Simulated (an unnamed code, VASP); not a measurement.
Mn in VASP and in the unnamed code

The input INCAR:

```
ALGO = Normal ; EDIFF = 1E-6
ENCUT = 680 ; GGA = PE
GGA_COMPAT = F ; ISIF = 2
ISMEAR = -1 ; ISPIN = 2
LASPH = T ; LCHARG = F
LMAXMIX = 4 ; LORBIT = 11
LREAL = F ; LWAVE = F
MAGMOM = 1.799 -1.799 ; NBANDS = 26
NELM = 200 ; PREC = Accurate
SIGMA = 0.05
```

KPOINTS

```
k-points
0
Gamma
  14 14 10
```

POSCAR

```
Mn
1.0
    2.5015930477      0.0000000000      0.0000000000
    0.0000000000      2.5015930477      0.0000000000
    0.0000000000      0.0000000000      3.3632733664
Mn
2
Direct
    1.0000000000      0.0000000000      0.0000000000
    0.5000000000      0.5000000000      0.5000000000
```

Input for the unnamed code:

```yaml
crystal:
  lattice:
    - [2.5015930477, 0.0, 0.0]
    - [0.0, 2.5015930477, 0.0]
    - [0.0, 0.0, 3.3632733664]
  atoms:
    - { symbol: Mn, position: [1.0, 0.0, 0.0], spin: 1.799 }
    - { symbol: Mn, position: [0.5, 0.5, 0.5], spin: -1.799 }
hamiltonian:
  xc: pbe
  pseudopotentials:
    kind: paw
    paw:
      Mn: "pseudopotentials/Mn.paw"
basis:
  ecutwfc: 420
  fft_grid_basis: typed
kpoints:
  mp_grid: { grid: [14, 14, 10], shift: [0, 0, 0] }
magnetization:
  spin_polarized: true
scf:
  occupations: { method: fermi_dirac, width: 0.05 }
  lower_state_search: "off"
output:
  stress: true
```

Alike in both runs: task single point; functional PBE; k mesh 14 × 14 × 10; occupations fermi-dirac, width 0.05 eV; collinear spin.

|  | VASP | unnamed code |
| --- | --- | --- |
| version | VASP 6.6.1 | unnamed code |
| potentials or method | VASP PAW PBE potentials, release 64 (Mn_sv) | plane waves (420 eV) with PAW, scalar-relativistic |
| plane-wave cutoff (eV) | 680 | 420 |
| valence electrons in the cell | 30 | 30 |

```csv
,VASP,unnamed code,unnamed code less VASP
pressure (GPa),12.6,14.1,+1.52
"traceless stress, the component that is largest in VASP (GPa)",1.18,1.21,+0.031
net moment per atom (μB),0.00,0.00,0.000
size of the moment on the site where the two differ most (μB),1.18,1.19,+0.014
```

Site moments also hang on the region over which each program counts them.

Time and hardware:

|  | VASP | unnamed code |
| --- | --- | --- |
| wall time | not given | 19 s |
| run on | 1 core | 1 thread |
| processor | Intel Xeon Platinum 8175M (Skylake/Cascade Lake) | Intel Xeon Platinum 8259CL (Skylake/Cascade Lake) |
| launch command | `mpirun -np 1 vasp_std > vasp.out` | `dft run input.yaml --threads 1 --pin off --max-ram 3584MiB --backend cpu --events-out ev --progress --plain --runs-dir out` |

Each time is that of a single run on a shared host, so it is rough. A run may also have computed things that aren't shown. The unnamed code was a development build. These times show the scale of the cost.
